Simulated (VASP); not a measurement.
# Cd2BiSb2 (I4/mmm) in VASP: a series of runs

Cd2BiSb2 is run at these levels: PBE; tasks: relaxation of cell and atoms, single point.

Program: VASP 6.6.1. These are calculated values, not measurements. Logs are shortened: lines on timing, memory, paths and dates and some standing lists are left out, and cuts for length are marked.

**1. The cell of the first run**

It takes space group I4/mmm (No. 139, tetragonal). Conventional cell: a = 4.645 Å, b = 4.645 Å, c = 12.188 Å, α = 90.00°, β = 90.00°, γ = 90.00°. Within 3.9 Å of Cd (site symmetry -4m2) lie 4 Sb at 2.77 Å and 4 Cd at 3.28 Å and 4 Bi at 3.83 Å. Sb (site symmetry 4mm) has 4 Cd at 2.77 Å and 1 Sb at 3.07 Å and 4 Bi at 3.63 Å within 3.7 Å. Within 4.8 Å of Bi (site symmetry 4/mmm) lie 10 Sb at 3.63 to 4.56 Å and 8 Cd at 3.83 Å and 4 Bi at 4.65 Å.

**2. Relaxation of cell and atoms, PBE**

The input, INCAR:

```
  PREC = Accurate
  ENCUT = 500
  EDIFF = 1E-7
  ISMEAR = 0
  SIGMA = 0.1
  LREAL = False
  LASPH = True
  NELM = 120
  ALGO = Normal
  ISIF = 3
  LWAVE = False
  LCHARG = False
  GGA = PE
  IBRION = 2
  NSW = 90
  EDIFFG = -0.04
  GGA_COMPAT = False
  NELMIN = 4
```

The input, KPOINTS:

```
regular mesh
0
Gamma
  6 6 6
```

The input, POSCAR:

```
Cd2BiSb2
1.0
   -2.3226501109      2.3226501109      6.0940819740
    2.3226501109     -2.3226501109      6.0940819740
    2.3226501109      2.3226501109     -6.0940819740
Cd Sb Bi
2 2 1
Direct
    0.2500000000      0.7500000000      0.5000000000
    0.7500000000      0.2500000000      0.5000000000
    0.6260000000      0.6260000000      0.0000000000
    0.3740000000      0.3740000000      0.0000000000
    0.0000000000      0.0000000000      0.0000000000
```

Potentials or basis: VASP PAW PBE potentials, release 64 (Cd, Sb, Bi_d).

On the command line:

```
cat potpaw_PBE.64/Cd/POTCAR potpaw_PBE.64/Sb/POTCAR potpaw_PBE.64/Bi_d/POTCAR > POTCAR
mpirun -np 1 vasp_std > vasp.out
```

OUTCAR:

```text
PREC = Accurate
   ENCUT = 500
   EDIFF = 1E-7
   ISMEAR = 0
   LREAL = False
   LASPH = True
   NELM = 120
   ISIF = 3
   GGA = PE
   IBRION = 2
   NSW = 90
   EDIFFG = -0.04
   NELMIN = 4

 ion  position               nearest neighbor table
   1  0.250  0.750  0.500-   4 2.77   3 2.77   4 2.77   3 2.77   2 3.28   2 3.28   2 3.28   2 3.28
                             5 3.83   5 3.83   5 3.83   5 3.83
   2  0.750  0.250  0.500-   4 2.77   3 2.77   4 2.77   3 2.77   1 3.28   1 3.28   1 3.28   1 3.28
                             5 3.83   5 3.83   5 3.83   5 3.83
   3  0.626  0.626  0.000-   1 2.77   2 2.77   1 2.77   2 2.77   4 3.07   5 3.63   5 3.63   5 3.63
                             5 3.63
   4  0.374  0.374  0.000-   1 2.77   2 2.77   1 2.77   2 2.77   3 3.07   5 3.63   5 3.63   5 3.63
                             5 3.63
   5  0.000  0.000  0.000-   3 3.63   3 3.63   3 3.63   4 3.63   3 3.63   4 3.63   4 3.63   4 3.63
                             1 3.83   2 3.83   2 3.83   1 3.83   2 3.83   1 3.83   1 3.83   2 3.83

  LATTYP: Found a body centered tetragonal cell.
 ALAT       =     4.6453002218
 C/A-ratio  =     2.6237623762

  Lattice vectors:

 A1 = (  -2.3226501109,   2.3226501109,   6.0940819740)
 A2 = (   2.3226501109,  -2.3226501109,   6.0940819740)
 A3 = (   2.3226501109,   2.3226501109,  -6.0940819740)

Analysis of symmetry for initial positions (statically):
=====================================================================
 Subroutine PRICEL returns:
 Original cell was already a primitive cell.

 Routine SETGRP: Setting up the symmetry group for a
 body centered tetragonal supercell.

 Subroutine GETGRP returns: Found 16 space group operations
 (whereof 16 operations were pure point group operations)
 out of a pool of 16 trial point group operations.

The static configuration has the point symmetry D_4h.

Analysis of symmetry for dynamics (positions and initial velocities):
=====================================================================
 Subroutine PRICEL returns:
 Original cell was already a primitive cell.

 Routine SETGRP: Setting up the symmetry group for a
 body centered tetragonal supercell.

 Subroutine GETGRP returns: Found 16 space group operations
 (whereof 16 operations were pure point group operations)
 out of a pool of 16 trial point group operations.

The dynamic configuration has the point symmetry D_4h.

 Subroutine INISYM returns: Found 16 space group operations
 (whereof 16 operations are pure point group operations),
 and found     1 'primitive' translations

----------------------------------------------------------------------------------------

                                     Primitive cell

  volume of cell :     131.5031

  direct lattice vectors                    reciprocal lattice vectors
    -2.322650111  2.322650111  6.094081974     0.000000000  0.215271339  0.082046812
     2.322650111 -2.322650111  6.094081974     0.215271339  0.000000000  0.082046812
     2.322650111  2.322650111 -6.094081974     0.215271339  0.215271339  0.000000000

  length of vectors
     6.922950396  6.922950396  6.922950396     0.230376711  0.230376711  0.304439648

  position of ions in fractional coordinates (direct lattice)
     0.250000000  0.750000000  0.500000000
     0.750000000  0.250000000  0.500000000
     0.626000000  0.626000000  0.000000000
     0.374000000  0.374000000  0.000000000
     0.000000000  0.000000000  0.000000000

  ion indices of the primitive-cell ions
   primitive index   ion index
                 1           1
                 2           2
                 3           3
                 4           4
                 5           5

----------------------------------------------------------------------------------------

 KPOINTS: regular mesh

Automatic generation of k-mesh.
 Grid dimensions read from file:
 generate k-points for:    6    6    6

 Generating k-lattice:

  Cartesian coordinates                     Fractional coordinates (reciprocal lattice)
     0.000000000  0.035878557  0.013674469     0.166666667  0.000000000 -0.000000000
     0.035878557  0.000000000  0.013674469     0.000000000  0.166666667 -0.000000000
     0.035878557  0.035878557  0.000000000     0.000000000  0.000000000  0.166666667

  Length of vectors
     0.038396118  0.038396118  0.050739941

  Shift w.r.t. Gamma in fractional coordinates (k-lattice)
     0.000000000  0.000000000  0.000000000

 Subroutine IBZKPT returns following result:
 ===========================================

 Found     30 irreducible k-points:

 Following reciprocal coordinates:
            Coordinates               Weight
  0.000000  0.000000  0.000000      1.000000
  0.166667  0.000000  0.000000      8.000000
  0.333333  0.000000 -0.000000      8.000000
  0.500000  0.000000 -0.000000      4.000000
  0.166667  0.166667 -0.000000      8.000000
  0.333333  0.166667 -0.000000     16.000000
[... 16 lines left out ...]
 -0.333333 -0.333333  0.166667      8.000000
 -0.166667 -0.333333  0.166667      8.000000
 [... further k-points ...]
   k-points           NKPTS =     30   k-points in BZ     NKDIM =     30   number of bands    NBANDS=     29
   number of dos      NEDOS =    301   number of ions     NIONS =      5
   total plane-waves  NPLWV = 125000
   dimension x,y,z NGX =    50 NGY =   50 NGZ =   50
   dimension x,y,z NGXF=   100 NGYF=  100 NGZF=  100
   ions per type =               2   2   1
   NGX,Y,Z   is equivalent  to a cutoff of  12.01, 12.01, 12.01 a.u.
   NGXF,Y,Z  is equivalent  to a cutoff of  24.01, 24.01, 24.01 a.u.
 SYSTEM =  unknown system
   PREC   = accura    normal or accurate (medium, high low for compatibility)
   ISTART =      0    job   : 0-new  1-cont  2-samecut
   ICHARG =      2    charge: 1-file 2-atom 10-const
   ISPIN  =      1    spin polarized calculation?
   LNONCOLLINEAR =      F non collinear calculations
   LSORBIT =      F    spin-orbit coupling
   LASPH  =      T    aspherical Exc in radial PAW
   ENCUT  =  500.0 eV  36.75 Ry    6.06 a.u.  12.62 12.62 12.62*2*pi/ulx,y,z
   NELM   =    120;   NELMIN=  4; NELMDL= -5     # of ELM steps
   EDIFF  = 0.1E-06   stopping-criterion for ELM
   LREAL  =      F    real-space projection
   EDIFFG = -.4E-01   stopping-criterion for IOM
   NSW    =     90    number of steps for IOM
   IBRION =      2    ionic relax: 0-MD 1-quasi-New 2-CG
   NFREE  =      1    steps in history (QN), initial steepest desc. (CG)
   ISIF   =      3    stress and relaxation
   ISYM   =      2    0-nonsym 1-usesym 2-fastsym
   POTIM  = 0.5000    time-step for ionic-motion
   TEBEG  =    0.0;   TEEND  =   0.0 temperature during run
   PSTRESS=    0.0 pullay stress
   NELECT =      49.0000    total number of electrons
   NUPDOWN=      -1.0000    fix difference up-down
   EMIN   =  10.00;   EMAX   =-10.00  energy-range for DOS
   EFERMI =   0.00;   METHOD = LEGACY
   ISMEAR =     0;   SIGMA  =   0.10  broadening in eV -4-tet -1-fermi 0-gaus
   EFERMI_NEDOS =   21; number of points for ismear=-14 and -15
   IALGO  =     38    algorithm
   IMIX   =      4    mixing-type and parameters
     AMIX     =   0.40;   BMIX     =  1.00
     AMIX_MAG =   1.60;   BMIX_MAG =  1.00
  volume/ion in A,a.u.               =      26.30       177.49
  Fermi-wavevector in a.u.,A,eV,Ry     =   1.178044  2.226181 18.882002  1.387788
  Thomas-Fermi vector in A             =   2.314380
   LORBIT       =      0    0 simple, 1 ext, 2 COOP (PROOUT), +10 PAW based schemes
   GGA     = PE    functional components
   LHFCALC =     F    Hartree Fock is set to
   AEXX    =    0.0000 exact exchange contribution
   IVDW    =     0    specifies the selected vdW correction
   LEPSILON=     F    determine dielectric tensor
   LRPA    =     F    only Hartree local field effects (RPA)
 conjugate gradient relaxation of ions
 non-spin polarized calculation
 Gauss-broadening in eV      SIGMA  =   0.10
  energy-cutoff  :      500.00
  volume of cell :      131.50
 maximum number of plane-waves:      3361
   NGX = 25   NGY = 25   NGZ = 25

--------------------------------------- Ionic step        1  -------------------------------------------

 number of electron      48.9999993 magnetization

 Free energy of the ion-electron system (eV)
  ---------------------------------------------------
  ext. energy  EPLUGINS =         0.00000000
  ---------------------------------------------------
  free energy    TOTEN  =       -11.62114257 eV

  energy without entropy =      -11.59808187  energy(sigma->0) =      -11.60961222

------------------------ aborting loop because EDIFF is reached ----------------------------------------

  FORCE on cell =-STRESS in cart. coord.  units (eV):
  Direction    XX          YY          ZZ          XY          YZ          ZX
  --------------------------------------------------------------------------------------
  -------------------------------------------------------------------------------------
  Total        7.4440563      7.4440563      7.6915095      0.0000000      0.0000000      0.0000000
  in kB       90.6952133     90.6952133     93.7100777      0.0000000      0.0000000      0.0000000
  external PRESSURE =      91.7001681 kB  Pullay stress =       0.0000000 kB
[... 98 lines left out ...]
  FREE ENERGIE OF THE ION-ELECTRON SYSTEM (eV)
  ---------------------------------------------------
  free  energy   TOTEN  =       -12.2663422247 eV

  energy  without entropy=      -12.2386086602  energy(sigma->0) =      -12.25247544

[... ionic steps 4 to 20 ...]

--------------------------------------- Ionic step       21  -------------------------------------------

 number of electron      48.9999989 magnetization

 E-fermi :   5.4862     XC(G=0): -10.0229

 val. band max:        5.4836798688   @ k =  -0.1667   0.1667   0.1667
 cond. band min:       5.5154866564   @ k =   0.3333   0.3333  -0.0000
 fundamental gap:      0.0318067876
 Fermi energy:         5.4861927481

 k-point     1 :       0.0000    0.0000    0.0000
  band No.  band energies     occupation
      1     -17.5984      2.00000
      2     -17.5833      2.00000
      3     -17.5746      2.00000
      4     -17.5714      2.00000
      5     -17.5714      2.00000
      6      -6.7648      2.00000
[... 834 lines left out ...]
  energy  without entropy=      -12.9154868309  energy(sigma->0) =      -12.92071624

--------------------------------------- Ionic step       23  -------------------------------------------

 number of electron      48.9999979 magnetization

 Free energy of the ion-electron system (eV)
  ---------------------------------------------------
  ext. energy  EPLUGINS =         0.00000000
  ---------------------------------------------------
  free energy    TOTEN  =       -12.92915033 eV

  energy without entropy =      -12.91953614  energy(sigma->0) =      -12.92434324

 E-fermi :   5.3149     XC(G=0):  -9.9422

 val. band max:        5.2797533705   @ k =   0.3333   0.3333   0.1667
 cond. band min:       5.3462958072   @ k =  -0.1667   0.1667   0.1667
 fundamental gap:      0.0665424368
 Fermi energy:         5.3148786619

 k-point     1 :       0.0000    0.0000    0.0000
  band No.  band energies     occupation
      1     -17.7689      2.00000
      2     -17.7547      2.00000
      3     -17.7422      2.00000
      4     -17.7402      2.00000
      5     -17.7402      2.00000
      6      -6.8723      2.00000
[... 791 lines left out ...]
  FREE ENERGIE OF THE ION-ELECTRON SYSTEM (eV)
  ---------------------------------------------------
  free  energy   TOTEN  =       -12.9291503292 eV

  energy  without entropy=      -12.9195361447  energy(sigma->0) =      -12.92434324

 reached required accuracy - stopping structural energy minimisation
```

It took 31 min on 1 thread of Intel Xeon 6975P-C (Granite Rapids), shared host; peak memory 0.45 GiB.

Results:

- Free energy: -12.9292 eV
- Relaxed volume: 28.46 Å³/atom
- Relaxed cell: a = 8.356 Å, b = 8.356 Å, c = 8.356 Å, α = 150.36°, β = 150.36°, γ = 42.41°
- Space group after relaxing (to 0.1 Å): I4/mmm (No. 139)
- Energy gained by relaxing: 261.6 meV/atom
- Ionic steps: 23
- Pressure after relaxing: -0.1 GPa
- Largest force after relaxing: 0.005 eV/Å
- Band gap on the k mesh: zero (an odd number of electrons rules out a gap without spin polarisation)

Forces on the atoms (eV/Å):
```
Cd   0.000  0.000  0.000
Cd   0.000  0.000  0.000
Sb   0.000  0.000 -0.005
Sb   0.000  0.000  0.005
Bi   0.000  0.000  0.000
```

The path:
```tsv
step	energy change (eV)	largest force (eV/Å)	pressure (GPa)	volume (Å³)
1	0.0000	1.9517	9.17	131.50
2	-0.5629	0.3256	-2.90	162.28
3	-0.6452	0.6313	-0.59	152.69
4	-0.7020	0.4578	-0.41	151.35
5	-0.8207	0.2157	0.27	147.26
6	-0.6041	2.6836	3.68	138.78
7	-0.8315	0.6060	0.64	145.78
8	-0.8597	0.6848	0.59	145.54
9	-0.9456	0.8473	0.49	144.75
10	-1.0714	0.9659	0.64	142.81
11	-1.1020	0.9855	3.00	137.60
12	-1.1297	0.9790	1.90	139.68
13	-1.1274	1.0027	2.28	138.86
14	-1.2165	0.5258	0.44	143.11
15	-1.2236	0.4152	-0.20	144.86
16	-1.2346	0.4228	-0.09	144.17
17	-1.2630	0.3790	0.34	142.12
18	-1.2833	0.1814	1.53	138.05
19	-1.2896	0.1274	1.38	138.40
20	-1.3001	0.0209	0.96	139.43
21	-1.3011	0.0718	0.81	139.83
22	-1.3048	0.0513	0.54	140.55
23	-1.3080	0.0049	-0.07	142.31
```

Final structure:
```cif
data_structure
_symmetry_space_group_name_H-M 'P 1'
_symmetry_Int_Tables_number 1
_cell_length_a 8.3559
_cell_length_b 8.3559
_cell_length_c 8.3559
_cell_angle_alpha 150.364
_cell_angle_beta 150.364
_cell_angle_gamma 42.408
_cell_volume 142.31
loop_
_atom_site_label
_atom_site_type_symbol
_atom_site_fract_x
_atom_site_fract_y
_atom_site_fract_z
_atom_site_occupancy
Cd1 Cd 0.25000 0.75000 0.50000 1
Cd2 Cd 0.75000 0.25000 0.50000 1
Sb1 Sb 0.60522 0.60522 0.00000 1
Sb2 Sb 0.39478 0.39478 0.00000 1
Bi1 Bi 0.00000 0.00000 0.00000 1
```

Levels at points of the mesh, in eV from the Fermi level:
| k point | band 22 | band 23 | band 24 | band 25 | band 26 | band 27 |
| --- | --- | --- | --- | --- | --- | --- |
| (0.00, 0.00, 0.00) | -0.93 | -0.69 | -0.69 | 0.54 | 0.93 | 2.08 |
| (0.50, 0.00, 0.00) | -0.94 | -0.72 | -0.30 | 0.26 | 0.53 | 1.06 |
| (0.50, 0.50, 0.00) | -3.18 | -2.31 | -1.85 | -1.65 | -0.48 | 0.87 |
| (0.50, 0.50, 0.50) | -2.23 | -0.28 | 0.49 | 0.49 | 1.30 | 1.30 |

Caveat: a cell axis changed by over 15 % at a fixed basis, so the end point is rough; spin-orbit coupling is left out, which moves the levels of the heavy elements.

(Part 1 of 2 ends here.)

The gap in the log of VASP goes by the Fermi energy; the results here count the filled bands.